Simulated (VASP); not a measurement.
# B (Fm-3m) in VASP: notebook, part 2 of 3

VASP 6.6.1.

## Step 3: Single point, PBEsol

This run uses another cell than the first one, of 8.03 Å³/atom, 1.376 times its volume.

INCAR

```
SYSTEM = B
PREC     = Accurate       ! precision mode
ENCUT    = 520            ! plane-wave cutoff, eV
EDIFF    = 1E-6           ! SCF threshold, eV
ISMEAR   = 0              ! smearing method
SIGMA    = 0.1            ! smearing width, eV
LREAL    = .False.        ! projectors in reciprocal space
LASPH    = .True.         ! aspherical terms in the spheres
NELM     = 60             ! most SCF steps
ALGO     = Normal         ! electronic algorithm
ISIF     = 2              ! what is computed and relaxed
LWAVE    = .False.        ! write WAVECAR
LCHARG   = .False.        ! write CHGCAR
GGA      = PS             ! functional
NBANDS   = 8              ! bands
```

KPOINTS

```
regular mesh
0
Gamma
  10 10 10
  0 0 0
```

POSCAR

```
B
1.0
    0.0000000000      1.5891208739      1.5891208739
    1.5891208739      0.0000000000      1.5891208739
    1.5891208739      1.5891208739      0.0000000000
B
1
Direct
    0.0000000000      0.0000000000      0.0000000000
```

Potentials or basis: VASP PAW PBE potentials, release 64 (B).

The run is started by

```
> cat potpaw_PBE.64/B/POTCAR > POTCAR
> mpirun -np 1 vasp_std > vasp.out
```

OUTCAR:

```text
SYSTEM = B
   PREC = Accurate
   ENCUT = 520
   EDIFF = 1E-6
   ISMEAR = 0
   LREAL = .False.
   LASPH = .True.
   NELM = 60
   ISIF = 2
   GGA = PS

 ion  position               nearest neighbor table
   1  0.000  0.000  0.000-

  LATTYP: Found a face centered cubic cell.
 ALAT       =     3.1782417478

  Lattice vectors:

 A1 = (   0.0000000000,   1.5891208739,   1.5891208739)
 A2 = (   1.5891208739,   0.0000000000,   1.5891208739)
 A3 = (   1.5891208739,   1.5891208739,   0.0000000000)

Analysis of symmetry for initial positions (statically):
=====================================================================
 Subroutine PRICEL returns:
 Original cell was already a primitive cell.

 Routine SETGRP: Setting up the symmetry group for a
 face centered cubic supercell.

 Subroutine GETGRP returns: Found 48 space group operations
[... 9 lines left out ...]

 Routine SETGRP: Setting up the symmetry group for a
 face centered cubic supercell.

 Subroutine GETGRP returns: Found 48 space group operations
[... 11 lines left out ...]
                                     Primitive cell

  volume of cell :       8.0260

  direct lattice vectors                    reciprocal lattice vectors
     0.000000000  1.589120874  1.589120874    -0.314639376  0.314639376  0.314639376
     1.589120874  0.000000000  1.589120874     0.314639376 -0.314639376  0.314639376
     1.589120874  1.589120874  0.000000000     0.314639376  0.314639376 -0.314639376

  length of vectors
     2.247356292  2.247356292  2.247356292     0.544971385  0.544971385  0.544971385

  position of ions in fractional coordinates (direct lattice)
     0.000000000  0.000000000  0.000000000

  ion indices of the primitive-cell ions
   primitive index   ion index
                 1           1

----------------------------------------------------------------------------------------

 KPOINTS: regular mesh

[... 81 lines left out ...]
   EFERMI =   0.00;   METHOD = LEGACY
   ISMEAR =     0;   SIGMA  =   0.10  broadening in eV -4-tet -1-fermi 0-gaus
   EFERMI_NEDOS =   21; number of points for ismear=-14 and -15
   IALGO  =     38    algorithm
   IMIX   =      4    mixing-type and parameters
     AMIX     =   0.40;   BMIX     =  1.00
     AMIX_MAG =   1.60;   BMIX_MAG =  1.00
  volume/ion in A,a.u.               =       8.03        54.16
  Fermi-wavevector in a.u.,A,eV,Ry     =   1.179275  2.228506 18.921470  1.390689
  Thomas-Fermi vector in A             =   2.315589
   LORBIT       =      0    0 simple, 1 ext, 2 COOP (PROOUT), +10 PAW based schemes
   GGA     = PS    functional components
   LHFCALC =     F    Hartree Fock is set to
   AEXX    =    0.0000 exact exchange contribution
   IVDW    =     0    specifies the selected vdW correction
   LEPSILON=     F    determine dielectric tensor
   LRPA    =     F    only Hartree local field effects (RPA)
 non-spin polarized calculation
 Gauss-broadening in eV      SIGMA  =   0.10
  energy-cutoff  :      520.00
  volume of cell :        8.03
 maximum number of plane-waves:       228
 NGX is ok and might be reduce to    18
   NGX =  9   NGY =  9   NGZ =  9

 number of electron       3.0000000 magnetization

 Free energy of the ion-electron system (eV)
  ---------------------------------------------------
  ext. energy  EPLUGINS =         0.00000000
  ---------------------------------------------------
  free energy    TOTEN  =        -5.30272342 eV

  energy without entropy =       -5.30076292  energy(sigma->0) =       -5.30174317

 E-fermi :   7.0613     XC(G=0): -11.7930

 val. band max:        6.9695696105   @ k =  -0.4000   0.4000   0.2000
 cond. band min:       7.1004720544   @ k =  -0.3000   0.2000   0.0000
 fundamental gap:      0.1309024440
 Fermi energy:         7.0613333540

 k-point     1 :       0.0000    0.0000    0.0000
  band No.  band energies     occupation
      1      -8.7017      2.00000
      2      19.1169      0.00000
      3      19.1169      0.00000
      4      19.1169      0.00000
      5      34.4564      0.00000
      6      34.4564      0.00000
      7      34.4564      0.00000
      8      37.8574      0.00000
[... 243 lines left out ...]
 k-point    24 :       0.4000    0.3000    0.0000
  band No.  band energies     occupation
      1      -2.5008      2.00000
      2      11.1165      0.00000
      3      12.1331      0.00000
      4      13.1144      0.00000
      5      23.4265      0.00000
      6      25.1316      0.00000
      7      44.1228      0.00000
      8      44.8508      0.00000

 [... further k-points ...]
[... 5 lines left out ...]
  --------------------------------------------------------------------------------------
  -------------------------------------------------------------------------------------
  Total       -2.4818281     -2.4818281     -2.4818281      0.0000000      0.0000000      0.0000000
  in kB     -495.4290752   -495.4290752   -495.4290752      0.0000000      0.0000000      0.0000000
  external PRESSURE =    -495.4290752 kB  Pullay stress =       0.0000000 kB

 VOLUME and BASIS-vectors are now :
 -----------------------------------------------------------------------------
  energy-cutoff  :      520.00
  volume of cell :        8.03
      direct lattice vectors                 reciprocal lattice vectors
     0.000000000  1.589120874  1.589120874    -0.314639376  0.314639376  0.314639376
     1.589120874  0.000000000  1.589120874     0.314639376 -0.314639376  0.314639376
     1.589120874  1.589120874  0.000000000     0.314639376  0.314639376 -0.314639376

 POSITION                                       TOTAL-FORCE (eV/Angst)
 -----------------------------------------------------------------------------------
      0.00000      0.00000      0.00000         0.000000      0.000000      0.000000
 -----------------------------------------------------------------------------------
    total drift:                                0.000000     -0.000000     -0.000000

  FREE ENERGIE OF THE ION-ELECTRON SYSTEM (eV)
  ---------------------------------------------------
  free  energy   TOTEN  =        -5.3027234201 eV

  energy  without entropy=       -5.3007629200  energy(sigma->0) =       -5.30174317
```

OSZICAR:

```text
N       E                     dE             d eps       ncg     rms          rms(c)
DAV:   1    -0.350765592407E+01   -0.35077E+01   -0.13927E+03   784   0.289E+02
DAV:   2    -0.530592332288E+01   -0.17983E+01   -0.17273E+01  1056   0.314E+01
DAV:   3    -0.530892653038E+01   -0.30032E-02   -0.30027E-02   856   0.134E+00
DAV:   4    -0.530892671359E+01   -0.18321E-06   -0.18352E-06  1088   0.100E-02
DAV:   5    -0.530892671433E+01   -0.74064E-09   -0.11756E-10   848   0.453E-05    0.125E+00
DAV:   6    -0.530490143278E+01    0.40253E-02   -0.13406E-03   896   0.267E-01    0.732E-01
DAV:   7    -0.530272819638E+01    0.21732E-02   -0.30142E-03   904   0.398E-01    0.411E-02
DAV:   8    -0.530272398014E+01    0.42162E-05   -0.13945E-05   776   0.293E-02    0.384E-03
DAV:   9    -0.530272342013E+01    0.56001E-06   -0.77033E-08   560   0.274E-03
   1 F= -.53027234E+01 E0= -.53017432E+01  d E =-.196050E-02
```

stdout:

```text
POSCAR found type information on POSCAR B
 POSCAR found :  1 types and       1 ions
 scaLAPACK will be used
 -----------------------------------------------------------------------------
|                                                                             |
|                                                                             |
|     You enforced a specific xc type in the INCAR file but a different       |
|     I HOPE YOU KNOW WHAT YOU ARE DOING!                                     |
|                                                                             |
 -----------------------------------------------------------------------------

 LDA part: xc-table for (Slater+PW92), standard interpolation
 POSCAR, INCAR and KPOINTS ok, starting setup
 FFT: planning ... GRIDC
 FFT: planning ... GRID_SOFT
 FFT: planning ... GRID
 WAVECAR not read
 entering main loop
```

It took 1.4 s on 1 thread of Intel Xeon 6975P-C (Granite Rapids), shared host; peak memory 0.11 GiB.

Results:

```
Free energy : -5.3027 eV
Pressure    : -49.5 GPa
```

Levels at points of the mesh, in eV from the Fermi level:
| k point | band 1 | band 2 | band 3 | band 4 | band 5 |
| --- | --- | --- | --- | --- | --- |
| (0.00, 0.00, 0.00) | -15.76 | 12.06 | 12.06 | 12.06 | 27.40 |
| (0.50, 0.00, 0.00) | -7.55 | -5.34 | 9.89 | 9.89 | 24.84 |
| (0.50, 0.50, 0.00) | -5.41 | -0.95 | 4.80 | 4.80 | 14.16 |

Caveat: the PAW data sets were made with another functional, which shifts forces and pressure a little.

## Step 4: Relaxation of cell and atoms, PBEsol

This run uses another cell than the first one, of 8.03 Å³/atom, 1.376 times its volume.

INCAR

```
SYSTEM = B
PREC = Accurate
ENCUT = 600
EDIFF = 1E-7
ISMEAR = 0
SIGMA = 0.1
LREAL = .FALSE.
LASPH = .TRUE.
NELM = 60
ALGO = Normal
ISIF = 3
LWAVE = .FALSE.
LCHARG = .FALSE.
GGA = PS
IBRION = 2
NSW = 80
EDIFFG = -0.05
```

KPOINTS

```
Automatic mesh
0
G
  10 10 10
  0 0 0
```

POSCAR is that of step 3.

Potentials or basis: VASP PAW PBE potentials, release 64 (B).

The run is started by

```
> cat potpaw_PBE.64/B/POTCAR > POTCAR
> mpirun -np 1 vasp_std > vasp.out
```

OUTCAR:

```text
SYSTEM = B
   PREC = Accurate
   ENCUT = 600
   EDIFF = 1E-7
   ISMEAR = 0
   LREAL = .FALSE.
   LASPH = .TRUE.
   NELM = 60
   ISIF = 3
   GGA = PS
   IBRION = 2
   NSW = 80
   EDIFFG = -0.05

 ion  position               nearest neighbor table
   1  0.000  0.000  0.000-

  LATTYP: Found a face centered cubic cell.
 ALAT       =     3.1782417478

  Lattice vectors:

 A1 = (   0.0000000000,   1.5891208739,   1.5891208739)
 A2 = (   1.5891208739,   0.0000000000,   1.5891208739)
 A3 = (   1.5891208739,   1.5891208739,   0.0000000000)

Analysis of symmetry for initial positions (statically):
=====================================================================
 Subroutine PRICEL returns:
 Original cell was already a primitive cell.

 Routine SETGRP: Setting up the symmetry group for a
 face centered cubic supercell.

 Subroutine GETGRP returns: Found 48 space group operations
[... 9 lines left out ...]

[... 158 lines left out ...]

 val. band max:        6.9687235594   @ k =  -0.4000   0.4000   0.2000
 cond. band min:       7.0999141341   @ k =  -0.3000   0.2000   0.0000
 fundamental gap:      0.1311905747
 Fermi energy:         7.0606847226

 k-point     1 :       0.0000    0.0000    0.0000
  band No.  band energies     occupation
      1      -8.7018      2.00000
      2      19.1151      0.00000
      3      19.1151      0.00000
      4      19.1151      0.00000
      5      34.4524      0.00000
[... 253 lines left out ...]
--------------------------------------- Ionic step        3  -------------------------------------------

 number of electron       3.0000000 magnetization

 Free energy of the ion-electron system (eV)
  ---------------------------------------------------
  ext. energy  EPLUGINS =         0.00000000
  ---------------------------------------------------
  free energy    TOTEN  =        -5.74477817 eV

  energy without entropy =       -5.74313064  energy(sigma->0) =       -5.74395440

 E-fermi :  10.6844     XC(G=0): -13.0893

 val. band max:       10.5784882229   @ k =  -0.4000   0.5000   0.1000
 cond. band min:      10.7610193321   @ k =  -0.3000   0.2000   0.0000
 fundamental gap:      0.1825311092
 Fermi energy:        10.6843578840

 k-point     1 :       0.0000    0.0000    0.0000
  band No.  band energies     occupation
      1      -8.6325      2.00000
      2      26.8946      0.00000
      3      26.8946      0.00000
      4      26.8946      0.00000
      5      43.4260      0.00000
[... 212 lines left out ...]
  FREE ENERGIE OF THE ION-ELECTRON SYSTEM (eV)
  ---------------------------------------------------
  free  energy   TOTEN  =        -5.7447781651 eV

  energy  without entropy=       -5.7431306437  energy(sigma->0) =       -5.74395440

 reached required accuracy - stopping structural energy minimisation
```

OSZICAR:

```text
N       E                     dE             d eps       ncg     rms          rms(c)
DAV:   1    -0.269976151400E+01   -0.26998E+01   -0.15851E+03   480   0.519E+02
DAV:   2    -0.528781988097E+01   -0.25881E+01   -0.25018E+01   615   0.520E+01
DAV:   3    -0.530927905496E+01   -0.21459E-01   -0.21458E-01   565   0.436E+00
[... 19 lines left out ...]
DAV:   2    -0.574520651892E+01    0.77779E-03   -0.24081E-04   490   0.197E-01    0.170E-01
DAV:   3    -0.574477889933E+01    0.42762E-03   -0.30405E-04   495   0.178E-01    0.904E-03
DAV:   4    -0.574477850971E+01    0.38962E-06   -0.10725E-07   480   0.510E-03    0.573E-03
DAV:   5    -0.574477815910E+01    0.35061E-06   -0.18574E-08   325   0.192E-03    0.121E-04
DAV:   6    -0.574477816507E+01   -0.59775E-08   -0.14299E-10   235   0.151E-04
   3 F= -.57447782E+01 E0= -.57439544E+01  d E =-.441702E+00
```

It took 2.2 s on 1 thread of Intel Xeon 6975P-C (Granite Rapids), shared host; peak memory 0.11 GiB.

What came out:

* Free energy: -5.7448 eV
* Relaxed volume: 5.81 Å³/atom
* Relaxed cell: a = 2.018 Å, b = 2.018 Å, c = 2.018 Å, α = 60.00°, β = 60.00°, γ = 60.00°
* Space group after relaxing (to 0.05 Å): Fm-3m (No. 225)
* Energy gained by relaxing: 441.7 meV/atom
* Ionic steps: 3
* Pressure after relaxing: 0.7 GPa

Step by step:
```tsv
step	energy change (eV)	largest force (eV/Å)	pressure (GPa)	volume (Å³)
1	0.0000	0.0000	-49.56	8.03
2	-0.4207	0.0000	19.80	5.47
3	-0.4417	0.0000	0.74	5.81
```

Final structure:
```
B
1.0
     0.00000    1.42724    1.42724
     1.42724    0.00000    1.42724
     1.42724    1.42724    0.00000
B
1
Direct
  0.00000 0.00000 0.00000
```

Levels at points of the mesh, in eV from the Fermi level:
```
           k point  band 1  band 2  band 3  band 4  band 5
(0.00, 0.00, 0.00)  -19.32   16.21   16.21   16.21   32.74
(0.50, 0.00, 0.00)  -10.13   -5.61   13.22   13.22   29.45
(0.50, 0.50, 0.00)   -7.28   -0.22    6.18    6.18   16.11
```

Caveat: the volume moved by over 15 % at a fixed basis, so the end points are rough; the PAW data sets were made with another functional, which shifts forces and pressure a little.

(Part 2 of 3 ends here.)
